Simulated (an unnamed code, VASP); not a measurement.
**TiSe2, level by level in two programs**

```
Se Ti
1.0
     3.55942    0.00000    0.00000
    -1.77971    3.08255    0.00000
     0.00000    0.00000    6.04376
Se Ti
2 1
Direct
  0.66667 0.33333 0.74480
  0.33333 0.66667 0.25520
  0.00000 0.00000 0.00000
```

Single points on this cell with VASP 6.6.1 and the unnamed code. Each row is one pair of runs. Alike in all rows: spin: off; k mesh: 9 × 9 × 5; smearing: fermi-dirac, width 0.05 eV; the unnamed code's potentials, cutoff: unnamed-code PAW, 420 eV.

| level | VASP's potentials, cutoff | gap on the k mesh at the Fermi level (eV), VASP | gap on the k mesh at the Fermi level (eV), the unnamed code | pressure (GPa), VASP | pressure (GPa), the unnamed code | rms of the force components (eV/Å), VASP | rms of the force components (eV/Å), the unnamed code |
| --- | --- | --- | --- | --- | --- | --- | --- |
| BLYP | VASP PAW PBE potentials, release 64 (Se, Ti_sv), 500 eV | none | none | 4.3 | 4.1 | 0.010 | 0.008 |
| SVWN5 | VASP PAW PBE potentials, release 64 (Se, Ti_sv), 500 eV | none | none | -6.1 | -6.3 | 0.208 | 0.222 |
| LDA | VASP PAW LDA potentials, release 64 (Se, Ti_sv), 500 eV | ? | none | ? | -6.2 | ? | 0.219 |

Task: Fill in what VASP gave in row 3.

Result: gap on the k mesh at the Fermi level (eV): none; pressure (GPa): -6.0; rms of the force components (eV/Å): 0.204.

VASP's potentials hold 24 valence electrons a cell and the unnamed code's 44, so a difference there can come from the potentials and not from the codes.

A gap of «none» marks a metal or a gap that the smearing closes.

Wall times: SVWN5 single point in the unnamed code, 2 s on 2 threads; BLYP single point in the unnamed code, 2.1 s on 2 threads; LDA single point in the unnamed code, 3.5 s on one thread. They ran on various AMD EPYC, Arm Neoverse and Intel Xeon processors. The hosts were shared, and the unnamed code was a development build.
